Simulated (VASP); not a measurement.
## Ti3C2: single point with r2SCAN

Crystal: Ti3C2.

```xyz
10
Lattice="-3.0640 0.0000 0.0000 -1.5320 -2.6535 0.0000 0.0000 0.0000 16.6185" Properties=species:S:1:pos:R:3 pbc="T T T"
Ti   -1.5320   -0.8845    8.9834
Ti   -3.0640   -1.7690    1.4241
Ti   -3.0640   -1.7690   13.6944
Ti   -1.5320   -0.8845    6.1352
Ti    0.0000    0.0000   11.3389
Ti    0.0000    0.0000    3.7796
C    -3.0640   -1.7690   10.0412
C    -1.5320   -0.8845    2.4819
C    -3.0640   -1.7690    5.0774
C    -1.5320   -0.8845   12.6366
```

This cell differs from its parent crystal: the distance across one plane changed.

```
Program             : VASP 6.6.1
Task                : single point
Functional          : r2SCAN
Potentials or basis : VASP PAW PBE potentials, release 64 (Ti_sv, C)
Cutoff              : 520 eV
k mesh              : 14 × 14 × 3
Occupations         : gaussian, width 0.15 eV
Spin                : no spin polarisation
```

```json
{"Pressure": "0.1 GPa", "Largest force": "0.453 eV/Å", "Band gap on the k mesh": "zero (bands 44 and 45 overlap by 0.65 eV)"}
```

Forces in eV/Å, atoms in the order of the input:
```
Ti   0.000  0.000 -0.028
Ti   0.000  0.000 -0.341
Ti   0.000  0.000  0.341
Ti   0.000  0.000  0.028
Ti   0.000  0.000 -0.037
Ti   0.000  0.000  0.037
C    0.000  0.000  0.008
C    0.000  0.000 -0.453
C    0.000  0.000 -0.008
C    0.000  0.000  0.453
```

Stress tensor (GPa, compression positive):
```
 2.29  0.00  0.00
 0.00  2.29  0.00
 0.00  0.00 -4.26
```

Levels at points of the mesh, in eV from the Fermi level:
| k point | band 42 | band 43 | band 44 | band 45 | band 46 | band 47 |
| --- | --- | --- | --- | --- | --- | --- |
| (0.00, 0.00, 0.00) | -1.65 | 0.40 | 0.49 | 0.49 | 0.50 | 0.56 |
| (0.50, 0.00, 0.00) | -1.75 | -1.33 | -0.15 | 0.50 | 0.60 | 1.55 |

Run time: 24 min on 1 thread of Intel(R) Xeon(R) Platinum 8259CL CPU @ 2.50GHz (Skylake/Cascade Lake), with other jobs on the host, peak memory 0.44 GiB.

Caveat: the cell differs from its parent crystal (the distance across one plane changed); the stress differs along the axes, from -4 to 2 GPa; the PAW data sets were made with another functional, which shifts forces and pressure a little.
